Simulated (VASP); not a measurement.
# Si3Ge (P1) in VASP: single point with PBEsol

Aim: the single point of Si3Ge with PBEsol.

Everything below comes from runs of VASP 6.6.1. Logs are shortened: lines on timing, memory, paths and dates and some standing lists are left out, and cuts for length are marked.

## Step 1: The cell of the first run

The typed cell holds 16 atoms: a = 7.776 Å, b = 7.776 Å, c = 5.484 Å, α = 90.00°, β = 90.00°, γ = 90.00°.

## Step 2: Single point, PBEsol

Contents of INCAR:

```
SYSTEM = Si3Ge
  PREC = Accurate
  ENCUT = 520
  EDIFF = 1E-6
  ISMEAR = -1
  SIGMA = 0.02
  LREAL = Auto
  LASPH = .TRUE.
  NELM = 100
  ALGO = Normal
  ISIF = 2
  LWAVE = .FALSE.
  LCHARG = .FALSE.
  GGA = PS
  NBANDS = 66
```

Contents of KPOINTS:

```
Automatic mesh
0
G
  2 2 2
  0 0 0
```

Contents of POSCAR:

```
Si3Ge
1.0
    7.7761932354      0.0000000000      0.0000000000
    0.0000000000      7.7761932354      0.0000000000
    0.0000000000      0.0000000000      5.4836775972
Si Ge
12 4
Direct
    0.2542805895     -0.0023649104      0.7653830711
    0.2499620240      0.2577950341      0.0056363635
   -0.0007362214      0.2503487170      0.2529226008
    0.2441634284      0.5080132245      0.7418282581
    0.2487105119      0.7446263004     -0.0132181367
   -0.0028825158      0.7480833904      0.2359691971
    0.7569573983     -0.0061018288      0.7559060369
    0.7540387465      0.2427879481      0.0018633481
    0.5010780831      0.2460116335      0.2437273119
    0.7539648029      0.5023747329      0.7571380568
    0.7477172730      0.7482353928     -0.0071431989
    0.5014876665      0.7548701302      0.2478283918
    0.0063545232     -0.0039543770      0.4990774807
   -0.0056887732      0.5016761906      0.4994390993
    0.4988631175      0.0016468212      0.5013797677
    0.4970909136      0.5026886398      0.5048050238
```

Potentials or basis: VASP PAW PBE potentials, release 64 (Si, Ge_d).

Run with:

```bash
cat potpaw_PBE.64/Si/POTCAR potpaw_PBE.64/Ge_d/POTCAR > POTCAR
mpirun -np 1 vasp_std > vasp.out
```

OUTCAR:

```text
SYSTEM = Si3Ge
   PREC = Accurate
   ENCUT = 520
   EDIFF = 1E-6
   ISMEAR = -1
   LREAL = Auto
   LASPH = .TRUE.
   NELM = 100
   ISIF = 2
   GGA = PS

 ion  position               nearest neighbor table
   1  0.254  0.998  0.765-   5 2.31  15 2.39   2 2.41  13 2.42
   2  0.250  0.258  0.006-   9 2.35   3 2.38   1 2.41   4 2.43
   3  0.999  0.250  0.253-   8 2.35   2 2.38  14 2.38  13 2.39
   4  0.244  0.508  0.742-   5 2.28  14 2.35  16 2.36   2 2.43
   5  0.249  0.745  0.987-   4 2.28   1 2.31   6 2.39  12 2.43
   6  0.997  0.748  0.236-  11 2.35   5 2.39  14 2.40  13 2.41
[... 8 lines left out ...]
  15  0.499  0.002  0.501-   9 2.37  12 2.37   1 2.39   7 2.45
  16  0.497  0.503  0.505-   4 2.36  12 2.42  10 2.43   9 2.46

  LATTYP: Found a simple tetragonal cell.
 ALAT       =     7.7761932354
 C/A-ratio  =     0.7051879282

  Lattice vectors:

 A1 = (   7.7761932354,   0.0000000000,   0.0000000000)
 A2 = (   0.0000000000,   7.7761932354,   0.0000000000)
 A3 = (   0.0000000000,   0.0000000000,   5.4836775972)

Analysis of symmetry for initial positions (statically):
=====================================================================
 Subroutine PRICEL returns:
 Original cell was already a primitive cell.

 Routine SETGRP: Setting up the symmetry group for a
 simple tetragonal supercell.

 Subroutine GETGRP returns: Found  1 space group operations
 (whereof  1 operations were pure point group operations)
 out of a pool of 16 trial point group operations.

The static configuration has the point symmetry C_1 .

Analysis of symmetry for dynamics (positions and initial velocities):
=====================================================================
 Subroutine PRICEL returns:
 Original cell was already a primitive cell.

 Routine SETGRP: Setting up the symmetry group for a
 simple tetragonal supercell.

 Subroutine GETGRP returns: Found  1 space group operations
 (whereof  1 operations were pure point group operations)
 out of a pool of 16 trial point group operations.

The dynamic configuration has the point symmetry C_1 .

 Subroutine INISYM returns: Found  1 space group operations
 (whereof  1 operations are pure point group operations),
 and found     1 'primitive' translations

----------------------------------------------------------------------------------------

                                     Primitive cell

  volume of cell :     331.5935

  direct lattice vectors                    reciprocal lattice vectors
     7.776193235  0.000000000  0.000000000     0.128597627  0.000000000  0.000000000
     0.000000000  7.776193235  0.000000000     0.000000000  0.128597627  0.000000000
     0.000000000  0.000000000  5.483677597     0.000000000  0.000000000  0.182359371

  length of vectors
     7.776193235  7.776193235  5.483677597     0.128597627  0.128597627  0.182359371

  position of ions in fractional coordinates (direct lattice)
     0.254280589  0.997635090  0.765383071
     0.249962024  0.257795034  0.005636364
     0.999263779  0.250348717  0.252922601
     0.244163428  0.508013224  0.741828258
     0.248710512  0.744626300  0.986781863
     0.997117484  0.748083390  0.235969197
[... 8 lines left out ...]
     0.498863118  0.001646821  0.501379768
     0.497090914  0.502688640  0.504805024

  ion indices of the primitive-cell ions
   primitive index   ion index
                 1           1
                 2           2
                 3           3
                 4           4
                 5           5
                 6           6
[... 8 lines left out ...]
                15          15
                16          16

----------------------------------------------------------------------------------------

 KPOINTS: Automatic mesh

Automatic generation of k-mesh.
 Grid dimensions read from file:
 generate k-points for:    2    2    2

 Generating k-lattice:

  Cartesian coordinates                     Fractional coordinates (reciprocal lattice)
     0.064298814  0.000000000  0.000000000     0.500000000  0.000000000  0.000000000
     0.000000000  0.064298814  0.000000000     0.000000000  0.500000000  0.000000000
     0.000000000  0.000000000  0.091179686     0.000000000  0.000000000  0.500000000

  Length of vectors
     0.064298814  0.064298814  0.091179686

  Shift w.r.t. Gamma in fractional coordinates (k-lattice)
     0.000000000  0.000000000  0.000000000

 Subroutine IBZKPT returns following result:
 ===========================================

 Found      8 irreducible k-points:

 Following reciprocal coordinates:
            Coordinates               Weight
  0.000000  0.000000  0.000000      1.000000
  0.500000  0.000000  0.000000      1.000000
  0.000000  0.500000  0.000000      1.000000
  0.500000  0.500000  0.000000      1.000000
  0.000000  0.000000  0.500000      1.000000
  0.500000  0.000000  0.500000      1.000000
  0.000000  0.500000  0.500000      1.000000
  0.500000  0.500000  0.500000      1.000000
   k-points           NKPTS =      8   k-points in BZ     NKDIM =      8   number of bands    NBANDS=     66
   number of dos      NEDOS =    301   number of ions     NIONS =     16
   total plane-waves  NPLWV = 151200
   dimension x,y,z NGX =    60 NGY =   60 NGZ =   42
   dimension x,y,z NGXF=   120 NGYF=  120 NGZF=   84
   ions per type =              12   4
   NGX,Y,Z   is equivalent  to a cutoff of  12.83, 12.83, 12.73 a.u.
   NGXF,Y,Z  is equivalent  to a cutoff of  25.65, 25.65, 25.47 a.u.
 SYSTEM =  Si3Ge
   PREC   = accura    normal or accurate (medium, high low for compatibility)
   ISTART =      0    job   : 0-new  1-cont  2-samecut
   ICHARG =      2    charge: 1-file 2-atom 10-const
   ISPIN  =      1    spin polarized calculation?
   LNONCOLLINEAR =      F non collinear calculations
   LSORBIT =      F    spin-orbit coupling
   LASPH  =      T    aspherical Exc in radial PAW
   ENCUT  =  520.0 eV  38.22 Ry    6.18 a.u.  14.46 14.46 10.20*2*pi/ulx,y,z
   NELM   =    100;   NELMIN=  2; NELMDL= -5     # of ELM steps
   EDIFF  = 0.1E-05   stopping-criterion for ELM
   LREAL  =      T    real-space projection
   EDIFFG = 0.1E-04   stopping-criterion for IOM
   NSW    =      0    number of steps for IOM
   IBRION =     -1    ionic relax: 0-MD 1-quasi-New 2-CG
   NFREE  =      0    steps in history (QN), initial steepest desc. (CG)
   ISIF   =      2    stress and relaxation
   ISYM   =      2    0-nonsym 1-usesym 2-fastsym
   POTIM  = 0.5000    time-step for ionic-motion
   TEBEG  =    0.0;   TEEND  =   0.0 temperature during run
   PSTRESS=    0.0 pullay stress
   NELECT =     104.0000    total number of electrons
   NUPDOWN=      -1.0000    fix difference up-down
   EMIN   =  10.00;   EMAX   =-10.00  energy-range for DOS
   EFERMI =   0.00;   METHOD = LEGACY
   ISMEAR =    -1;   SIGMA  =   0.02  broadening in eV -4-tet -1-fermi 0-gaus
   EFERMI_NEDOS =   21; number of points for ismear=-14 and -15
   IALGO  =     38    algorithm
   IMIX   =      4    mixing-type and parameters
     AMIX     =   0.40;   BMIX     =  1.00
     AMIX_MAG =   1.60;   BMIX_MAG =  1.00
  volume/ion in A,a.u.               =      20.72       139.86
  Fermi-wavevector in a.u.,A,eV,Ry     =   1.112288  2.101920 16.832920  1.237185
  Thomas-Fermi vector in A             =   2.248861
   LORBIT       =      0    0 simple, 1 ext, 2 COOP (PROOUT), +10 PAW based schemes
   GGA     = PS    functional components
   LHFCALC =     F    Hartree Fock is set to
   AEXX    =    0.0000 exact exchange contribution
   IVDW    =     0    specifies the selected vdW correction
   LEPSILON=     F    determine dielectric tensor
   LRPA    =     F    only Hartree local field effects (RPA)
 non-spin polarized calculation
  energy-cutoff  :      520.00
  volume of cell :      331.59
 maximum number of plane-waves:      8952
 NGX is ok and might be reduce to    60
   NGX = 29   NGY = 29   NGZ = 21

 number of electron     104.0000006 magnetization

 Free energy of the ion-electron system (eV)
  ---------------------------------------------------
  ext. energy  EPLUGINS =         0.00000000
  ---------------------------------------------------
  free energy    TOTEN  =       -87.68896627 eV

  energy without entropy =      -87.68837863  energy(sigma->0) =      -87.68867245

 E-fermi :   5.6820     XC(G=0):  -9.6991

 val. band max:        5.5905373123   @ k =   0.0000   0.0000   0.0000
 cond. band min:       5.7729174075   @ k =   0.0000   0.0000   0.0000
 fundamental gap:      0.1823800952
 Fermi energy:         5.6819576785

 k-point     1 :       0.0000    0.0000    0.0000
  band No.  band energies     occupation
      1     -18.7241      2.00000
      2     -18.7155      2.00000
      3     -18.7133      2.00000
      4     -18.6927      2.00000
      5     -18.6852      2.00000
      6     -18.6619      2.00000
[... 56 lines left out ...]
     63       7.9715      0.00000
     64       8.0232      0.00000

 k-point     2 :       0.5000    0.0000    0.0000
  band No.  band energies     occupation
      1     -18.7241      2.00000
      2     -18.7155      2.00000
      3     -18.7131      2.00000
      4     -18.6927      2.00000
      5     -18.6852      2.00000
      6     -18.6619      2.00000
[... 56 lines left out ...]
     63       8.2956      0.00000
     64       8.3120      0.00000

 k-point     3 :       0.0000    0.5000    0.0000
  band No.  band energies     occupation
      1     -18.7241      2.00000
      2     -18.7155      2.00000
      3     -18.7132      2.00000
      4     -18.6926      2.00000
      5     -18.6852      2.00000
      6     -18.6619      2.00000
[... 324 lines left out ...]
     63       8.6727      0.00000
     64       8.8061      0.00000

 k-point     8 :       0.5000    0.5000    0.5000
  band No.  band energies     occupation
      1     -18.7241      2.00000
      2     -18.7154      2.00000
      3     -18.7130      2.00000
      4     -18.6925      2.00000
      5     -18.6852      2.00000
      6     -18.6619      2.00000
[... 56 lines left out ...]
     63      10.0393      0.00000
     64      10.0702      0.00000
 [bands above 64 left out]

------------------------ aborting loop because EDIFF is reached ----------------------------------------

  FORCE on cell =-STRESS in cart. coord.  units (eV):
  Direction    XX          YY          ZZ          XY          YZ          ZX
  --------------------------------------------------------------------------------------
  -------------------------------------------------------------------------------------
  Total        0.4185558      1.6431104     -2.3584838      0.0768971      0.5218013     -0.8430334
  in kB        2.0223575      7.9391008    -11.3956075      0.3715475      2.5212140     -4.0733280
  external PRESSURE =      -0.4780497 kB  Pullay stress =       0.0000000 kB

 VOLUME and BASIS-vectors are now :
 -----------------------------------------------------------------------------
  energy-cutoff  :      520.00
  volume of cell :      331.59
      direct lattice vectors                 reciprocal lattice vectors
     7.776193235  0.000000000  0.000000000     0.128597627  0.000000000  0.000000000
     0.000000000  7.776193235  0.000000000     0.000000000  0.128597627  0.000000000
     0.000000000  0.000000000  5.483677597     0.000000000  0.000000000  0.182359371

 POSITION                                       TOTAL-FORCE (eV/Angst)
 -----------------------------------------------------------------------------------
      1.97733      7.75780      4.19711        -0.263265      0.626387     -0.248339
      1.94375      2.00466      0.03091        -0.169214     -0.142418     -0.422453
      7.77047      1.94676      1.38695         0.164421     -0.164358     -0.155425
      1.89866      3.95041      4.06795         0.199495     -0.993859      0.340497
      1.93402      5.79036      5.41119         0.229925      0.434971      1.148215
      7.75378      5.81724      1.29398         0.222404      0.090474     -0.017028
[... 8 lines left out ...]
      3.87926      0.01281      2.74940         0.337690     -0.019542      0.332895
      3.86547      3.90900      2.76819         0.539193     -0.236852     -0.475071
 -----------------------------------------------------------------------------------
    total drift:                                0.007637     -0.004657      0.000745

  FREE ENERGIE OF THE ION-ELECTRON SYSTEM (eV)
  ---------------------------------------------------
  free  energy   TOTEN  =       -87.6889662694 eV

  energy  without entropy=      -87.6883786289  energy(sigma->0) =      -87.68867245
```

It took 2 min on 1 thread of AMD EPYC 9R45 (Zen 5), shared host; peak memory 0.39 GiB.

What came out:

* Free energy: -87.6890 eV
* Pressure: 0.0 GPa
* Largest force: 1.249 eV/Å
* Band gap on the k mesh: 0.18 eV

Forces in eV/Å, atoms in the order of the input:
```
Si  -0.263  0.626 -0.248
Si  -0.169 -0.142 -0.422
Si   0.164 -0.164 -0.155
Si   0.199 -0.994  0.340
Si   0.230  0.435  1.148
Si   0.222  0.090 -0.017
Si  -0.309  0.376 -0.509
Si  -0.125  0.411 -0.146
Si   0.081  0.649  0.128
Si  -0.698 -0.745  0.174
Si  -0.029  0.113  0.637
Si  -0.369 -0.497 -0.437
Ge   0.074 -0.003  0.080
Ge   0.115  0.101 -0.430
Ge   0.338 -0.020  0.333
Ge   0.539 -0.237 -0.475
```

Stress tensor (GPa, compression positive):
```
 0.20  0.04 -0.41
 0.04  0.79  0.25
-0.41  0.25 -1.14
```

Caveat: the k points lie up to 0.57 Å⁻¹ apart; the atoms stand as in a frame of molecular dynamics; the PAW data sets were made with another functional, which shifts forces and pressure a little.
